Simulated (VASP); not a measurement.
# Si3N4 (k06) (P31c) in VASP: single point with PBEsol

Aim: the single point of Si3N4 (k06) with PBEsol.

Program: VASP 6.6.1. These are calculated values, not measurements. Logs are shortened: lines on timing, memory, paths and dates and some standing lists are left out, and cuts for length are marked.

## Step 1: The cell of the first run

Symmetry: P31c, No. 159, trigonal system. Conventional cell: a = 7.771 Å, b = 7.771 Å, c = 5.633 Å, α = 90.00°, β = 90.00°, γ = 120.00°. Within 2.3 Å of Si (site symmetry 1) lie 4 N at 1.73 to 1.75 Å. Si (site symmetry 1) has 4 N at 1.73 to 1.74 Å within 2.3 Å. N (site symmetry 1) has 3 Si at 1.74 to 1.75 Å within 2.3 Å. N (site symmetry 3) has 3 Si at 1.73 Å within 2.3 Å. Within 2.3 Å of N (site symmetry 1) lie 3 Si at 1.73 to 1.75 Å. N (site symmetry 3) has 3 Si at 1.73 Å within 2.3 Å.

## Step 2: Single point, PBEsol

INCAR

```
SYSTEM = Si3N4
  PREC = Accurate
  ENCUT = 520
  EDIFF = 1E-6
  ISMEAR = 0
  SIGMA = 0.02
  LREAL = Auto
  LASPH = .TRUE.
  NELM = 100
  ALGO = Normal
  ISIF = 2
  LWAVE = .FALSE.
  LCHARG = .FALSE.
  GGA = PS
  NBANDS = 84
```

KPOINTS

```
regular mesh
0
G
  6 6 6
  0 0 0
```

POSCAR

```
Si3N4
1.0
    7.7712327430      0.0000000000      0.0000000000
   -3.8856163715      6.7300849742      0.0000000000
    0.0000000000      0.0000000000      5.6334481312
Si N
12 16
Direct
    0.0825020043      0.5707627296      0.1961761200
    0.4882607253      0.9174979957      0.1961761200
    0.9140818231      0.1675216591      0.9887804381
    0.5707627296      0.0825020043      0.6961761200
    0.0859181769      0.2534398360      0.4887804381
    0.1675216591      0.9140818231      0.4887804381
    0.4292372704      0.5117392747      0.1961761200
    0.7465601640      0.8324783409      0.4887804381
    0.9174979957      0.4882607253      0.6961761200
    0.5117392747      0.4292372704      0.6961761200
    0.8324783409      0.7465601640      0.9887804381
    0.2534398360      0.0859181769      0.9887804381
    0.3442414741      0.3895063598      0.4688977713
    0.0452648857      0.6557585259      0.4688977713
    0.3895063598      0.3442414741      0.9688977713
    0.6104936402      0.9547351143      0.4688977713
    0.0000000000      0.0000000000      0.9895832154
    0.9960610739      0.3151285645      0.7351037071
    0.0000000000      0.0000000000      0.4895832154
    0.6666666667      0.3333333333      0.6396703550
    0.6809325094      0.6848714355      0.2351037071
    0.6557585259      0.0452648857      0.9688977713
    0.9547351143      0.6104936402      0.9688977713
    0.3333333333      0.6666666667      0.1396703550
    0.0039389261      0.3190674906      0.2351037071
    0.3190674906      0.0039389261      0.7351037071
    0.6848714355      0.6809325094      0.7351037071
    0.3151285645      0.9960610739      0.2351037071
```

Potentials or basis: VASP PAW PBE potentials, release 64 (Si, N).

Run with:

```bash
$ cat potpaw_PBE.64/Si/POTCAR potpaw_PBE.64/N/POTCAR > POTCAR
$ mpirun -np 1 vasp_std > vasp.out
```

OUTCAR:

```text
SYSTEM = Si3N4
   PREC = Accurate
   ENCUT = 520
   EDIFF = 1E-6
   ISMEAR = 0
   LREAL = Auto
   LASPH = .TRUE.
   NELM = 100
   ISIF = 2
   GGA = PS

 ion  position               nearest neighbor table
   1  0.083  0.571  0.196-  24 1.73  23 1.74  25 1.75  14 1.75   6 2.92   7 2.95   2 2.95   3 2.97
                             5 2.98   9 3.03   9 3.03  11 3.11
   2  0.488  0.917  0.196-  24 1.73  22 1.74  28 1.75  16 1.75   8 2.92   1 2.95   7 2.95  12 2.97
                             6 2.98   4 3.03   4 3.03   3 3.11
   3  0.914  0.168  0.989-  25 1.73  17 1.73  18 1.74  22 1.74   4 2.92   1 2.97   9 2.98  12 3.00
                            11 3.00   5 3.04   5 3.04   2 3.11
   4  0.571  0.083  0.696-  20 1.73  16 1.74  26 1.75  22 1.75   3 2.92  10 2.95   9 2.95   6 2.97
                            12 2.98   2 3.03   2 3.03   8 3.11
   5  0.086  0.253  0.489-  18 1.73  19 1.73  25 1.74  13 1.74   7 2.92   9 2.97   1 2.98   6 3.00
                             8 3.00   3 3.04   3 3.04  10 3.11
   6  0.168  0.914  0.489-  26 1.73  19 1.73  28 1.74  14 1.74   1 2.92   4 2.97   2 2.98   8 3.00
                             5 3.00  12 3.04  12 3.04   9 3.11
   7  0.429  0.512  0.196-  24 1.73  15 1.74  21 1.75  13 1.75   5 2.92   1 2.95   2 2.95  11 2.97
                             8 2.98  10 3.03  10 3.03  12 3.11
   8  0.747  0.832  0.489-  27 1.73  19 1.73  21 1.74  16 1.74   2 2.92  10 2.97   7 2.98   6 3.00
                             5 3.00  11 3.04  11 3.04   4 3.11
   9  0.917  0.488  0.696-  20 1.73  14 1.74  18 1.75  23 1.75  11 2.92  10 2.95   4 2.95   5 2.97
[... 9 lines left out ...]
  15  0.390  0.344  0.969-   7 1.74  12 1.74  10 1.75
  16  0.610  0.955  0.469-   4 1.74   8 1.74   2 1.75
  17  0.000  0.000  0.990-  12 1.73   3 1.73  11 1.73
  18  0.996  0.315  0.735-   5 1.73   3 1.74   9 1.75
[... 8 lines left out ...]
  27  0.685  0.681  0.735-   8 1.73  11 1.74  10 1.75
  28  0.315  0.996  0.235-  12 1.73   6 1.74   2 1.75

  LATTYP: Found a hexagonal cell.
 ALAT       =     7.7712327430
 C/A-ratio  =     0.7249104894

  Lattice vectors:

 A1 = (   7.7712327430,   0.0000000000,   0.0000000000)
 A2 = (  -3.8856163715,   6.7300849742,   0.0000000000)
 A3 = (   0.0000000000,   0.0000000000,   5.6334481312)

Analysis of symmetry for initial positions (statically):
=====================================================================
 Subroutine PRICEL returns:
 Original cell was already a primitive cell.

 Routine SETGRP: Setting up the symmetry group for a
 hexagonal supercell.

 Subroutine GETGRP returns: Found  6 space group operations
 (whereof  3 operations were pure point group operations)
 out of a pool of 24 trial point group operations.

The static configuration has the point symmetry C_3 .
 The point group associated with its full space group is C_3v.

Analysis of symmetry for dynamics (positions and initial velocities):
=====================================================================
 Subroutine PRICEL returns:
 Original cell was already a primitive cell.

 Routine SETGRP: Setting up the symmetry group for a
 hexagonal supercell.

 Subroutine GETGRP returns: Found  6 space group operations
 (whereof  3 operations were pure point group operations)
 out of a pool of 24 trial point group operations.

The dynamic configuration has the point symmetry C_3 .
 The point group associated with its full space group is C_3v.

 Subroutine INISYM returns: Found  6 space group operations
 (whereof  3 operations are pure point group operations),
 and found     1 'primitive' translations

----------------------------------------------------------------------------------------

                                     Primitive cell

  volume of cell :     294.6353

  direct lattice vectors                    reciprocal lattice vectors
     7.771232743  0.000000000  0.000000000     0.128679713  0.074293267  0.000000000
    -3.885616371  6.730084974  0.000000000     0.000000000  0.148586534  0.000000000
     0.000000000  0.000000000  5.633448131     0.000000000  0.000000000  0.177511176

  length of vectors
     7.771232743  7.771232743  5.633448131     0.148586534  0.148586534  0.177511176

  position of ions in fractional coordinates (direct lattice)
     0.082502004  0.570762730  0.196176120
     0.488260725  0.917497996  0.196176120
     0.914081823  0.167521659  0.988780438
     0.570762730  0.082502004  0.696176120
     0.085918177  0.253439836  0.488780438
     0.167521659  0.914081823  0.488780438
[... 20 lines left out ...]
     0.684871435  0.680932509  0.735103707
     0.315128565  0.996061074  0.235103707

  ion indices of the primitive-cell ions
   primitive index   ion index
                 1           1
                 2           2
                 3           3
                 4           4
                 5           5
                 6           6
[... 20 lines left out ...]
                27          27
                28          28

----------------------------------------------------------------------------------------

 KPOINTS: regular mesh

Automatic generation of k-mesh.
 Grid dimensions read from file:
 generate k-points for:    6    6    6

 Generating k-lattice:

  Cartesian coordinates                     Fractional coordinates (reciprocal lattice)
     0.021446619  0.012382211  0.000000000     0.166666667  0.000000000  0.000000000
     0.000000000  0.024764422  0.000000000     0.000000000  0.166666667  0.000000000
     0.000000000  0.000000000  0.029585196     0.000000000  0.000000000  0.166666667

  Length of vectors
     0.024764422  0.024764422  0.029585196

  Shift w.r.t. Gamma in fractional coordinates (k-lattice)
     0.000000000  0.000000000  0.000000000

 Subroutine IBZKPT returns following result:
 ===========================================

 Found     34 irreducible k-points:

 Following reciprocal coordinates:
            Coordinates               Weight
  0.000000  0.000000  0.000000      1.000000
  0.166667  0.000000  0.000000      6.000000
  0.333333  0.000000  0.000000      6.000000
  0.500000  0.000000  0.000000      3.000000
  0.166667  0.166667  0.000000      6.000000
  0.333333  0.166667  0.000000     12.000000
[... 16 lines left out ...]
 -0.166667  0.333333  0.333333      6.000000
  0.333333  0.166667  0.333333     12.000000
 [... further k-points ...]
   k-points           NKPTS =     34   k-points in BZ     NKDIM =     34   number of bands    NBANDS=     84
   number of dos      NEDOS =    301   number of ions     NIONS =     28
   total plane-waves  NPLWV = 151200
   dimension x,y,z NGX =    60 NGY =   60 NGZ =   42
   dimension x,y,z NGXF=   120 NGYF=  120 NGZF=   84
   ions per type =              12  16
   NGX,Y,Z   is equivalent  to a cutoff of  12.84, 12.84, 12.39 a.u.
   NGXF,Y,Z  is equivalent  to a cutoff of  25.67, 25.67, 24.79 a.u.
 SYSTEM =  Si3N4
   PREC   = accura    normal or accurate (medium, high low for compatibility)
   ISTART =      0    job   : 0-new  1-cont  2-samecut
   ICHARG =      2    charge: 1-file 2-atom 10-const
   ISPIN  =      1    spin polarized calculation?
   LNONCOLLINEAR =      F non collinear calculations
   LSORBIT =      F    spin-orbit coupling
   LASPH  =      T    aspherical Exc in radial PAW
   ENCUT  =  520.0 eV  38.22 Ry    6.18 a.u.  14.45 14.45 10.47*2*pi/ulx,y,z
   NELM   =    100;   NELMIN=  2; NELMDL= -5     # of ELM steps
   EDIFF  = 0.1E-05   stopping-criterion for ELM
   LREAL  =      T    real-space projection
   EDIFFG = 0.1E-04   stopping-criterion for IOM
   NSW    =      0    number of steps for IOM
   IBRION =     -1    ionic relax: 0-MD 1-quasi-New 2-CG
   NFREE  =      0    steps in history (QN), initial steepest desc. (CG)
   ISIF   =      2    stress and relaxation
   ISYM   =      2    0-nonsym 1-usesym 2-fastsym
   POTIM  = 0.5000    time-step for ionic-motion
   TEBEG  =    0.0;   TEEND  =   0.0 temperature during run
   PSTRESS=    0.0 pullay stress
   NELECT =     128.0000    total number of electrons
   NUPDOWN=      -1.0000    fix difference up-down
   EMIN   =  10.00;   EMAX   =-10.00  energy-range for DOS
   EFERMI =   0.00;   METHOD = LEGACY
   ISMEAR =     0;   SIGMA  =   0.02  broadening in eV -4-tet -1-fermi 0-gaus
   EFERMI_NEDOS =   21; number of points for ismear=-14 and -15
   IALGO  =     38    algorithm
   IMIX   =      4    mixing-type and parameters
     AMIX     =   0.40;   BMIX     =  1.00
     AMIX_MAG =   1.60;   BMIX_MAG =  1.00
  volume/ion in A,a.u.               =      10.52        71.01
  Fermi-wavevector in a.u.,A,eV,Ry     =   1.239890  2.343053 20.916614  1.537328
  Thomas-Fermi vector in A             =   2.374354
   LORBIT       =      0    0 simple, 1 ext, 2 COOP (PROOUT), +10 PAW based schemes
   GGA     = PS    functional components
   LHFCALC =     F    Hartree Fock is set to
   AEXX    =    0.0000 exact exchange contribution
   IVDW    =     0    specifies the selected vdW correction
   LEPSILON=     F    determine dielectric tensor
   LRPA    =     F    only Hartree local field effects (RPA)
 non-spin polarized calculation
 Gauss-broadening in eV      SIGMA  =   0.02
  energy-cutoff  :      520.00
  volume of cell :      294.64
 maximum number of plane-waves:      7976
 NGX is ok and might be reduce to    60
   NGX = 29   NGY = 29   NGZ = 21

 number of electron     128.0000002 magnetization

 Free energy of the ion-electron system (eV)
  ---------------------------------------------------
  ext. energy  EPLUGINS =         0.00000000
  ---------------------------------------------------
  free energy    TOTEN  =      -240.76538187 eV

  energy without entropy =     -240.76538187  energy(sigma->0) =     -240.76538187

 E-fermi :   6.4222     XC(G=0): -10.9595

 val. band max:        6.3329084761   @ k =   0.3333   0.3333   0.0000
 cond. band min:      10.8766799394   @ k =   0.0000   0.0000   0.0000
 fundamental gap:      4.5437714633
 Fermi energy:         6.4221725540

 k-point     1 :       0.0000    0.0000    0.0000
  band No.  band energies     occupation
      1     -11.6951      2.00000
      2     -10.1069      2.00000
      3     -10.1069      2.00000
      4      -9.6502      2.00000
      5      -9.6502      2.00000
      6      -9.6003      2.00000
[... 1885 lines left out ...]
     75      13.0148      0.00000
     76      13.2028      0.00000

 [... further k-points ...]

 [bands above 76 left out]

------------------------ aborting loop because EDIFF is reached ----------------------------------------

  FORCE on cell =-STRESS in cart. coord.  units (eV):
  Direction    XX          YY          ZZ          XY          YZ          ZX
  --------------------------------------------------------------------------------------
  -------------------------------------------------------------------------------------
  Total        0.4208984      0.4208984      0.3351322      0.0000000      0.0000000     -0.0000000
  in kB        2.2887749      2.2887749      1.8223929      0.0000000      0.0000000     -0.0000000
  external PRESSURE =       2.1333142 kB  Pullay stress =       0.0000000 kB

 VOLUME and BASIS-vectors are now :
 -----------------------------------------------------------------------------
  energy-cutoff  :      520.00
  volume of cell :      294.64
      direct lattice vectors                 reciprocal lattice vectors
     7.771232743  0.000000000  0.000000000     0.128679713  0.074293267  0.000000000
    -3.885616371  6.730084974  0.000000000     0.000000000  0.148586534  0.000000000
     0.000000000  0.000000000  5.633448131     0.000000000  0.000000000  0.177511176

 POSITION                                       TOTAL-FORCE (eV/Angst)
 -----------------------------------------------------------------------------------
     -1.57662      3.84128      1.10515        -0.011474     -0.002484     -0.006106
      0.22934      6.17484      1.10515         0.003586      0.011179     -0.006106
      6.45262      1.12744      5.57024         0.002286      0.000325      0.001618
      4.11496      0.55525      3.92187         0.003586     -0.011179     -0.006106
     -0.31708      1.70567      2.75352        -0.001425     -0.001817      0.001618
     -2.24992      6.15185      2.75352        -0.000861      0.002142      0.001618
[... 20 lines left out ...]
      2.67645      4.58273      4.14117         0.000764      0.002713      0.001539
     -1.42137      6.70358      1.32444        -0.002732      0.000695      0.001539
 -----------------------------------------------------------------------------------
    total drift:                               -0.000001     -0.000002      0.002525

  FREE ENERGIE OF THE ION-ELECTRON SYSTEM (eV)
  ---------------------------------------------------
  free  energy   TOTEN  =      -240.7653818701 eV

  energy  without entropy=     -240.7653818701  energy(sigma->0) =     -240.76538187
```

Run time: 17 min. Hardware: 1 thread of Intel Xeon 6975P-C (Granite Rapids), shared host; peak memory 0.7 GiB.

What came out:

- Free energy: -240.7654 eV
- Pressure: 0.2 GPa
- Largest force: 0.013 eV/Å
- Band gap on the k mesh: 4.54 eV, indirect (least direct gap 4.61 eV)

Forces in eV/Å, atoms in the order of the input:
```
Si  -0.011 -0.002 -0.006
Si   0.004  0.011 -0.006
Si   0.002  0.000  0.002
Si   0.004 -0.011 -0.006
Si  -0.001 -0.002  0.002
Si  -0.001  0.002  0.002
Si   0.008 -0.009 -0.006
Si   0.002  0.000  0.002
Si   0.008  0.009 -0.006
Si  -0.011  0.002 -0.006
Si  -0.001  0.002  0.002
Si  -0.001 -0.002  0.002
N    0.002 -0.002  0.004
N   -0.003  0.000  0.004
N   -0.003  0.000  0.004
N    0.001  0.003  0.004
N    0.000  0.000  0.001
N    0.002 -0.002  0.002
N    0.000  0.000  0.001
N    0.000  0.000 -0.003
N    0.002  0.002  0.002
N    0.001 -0.003  0.004
N    0.002  0.002  0.004
N    0.000  0.000 -0.003
N    0.001 -0.003  0.002
N   -0.003 -0.001  0.002
N    0.001  0.003  0.002
N   -0.003  0.001  0.002
```

Caveat: the PAW data sets were made with another functional, which shifts forces and pressure a little.
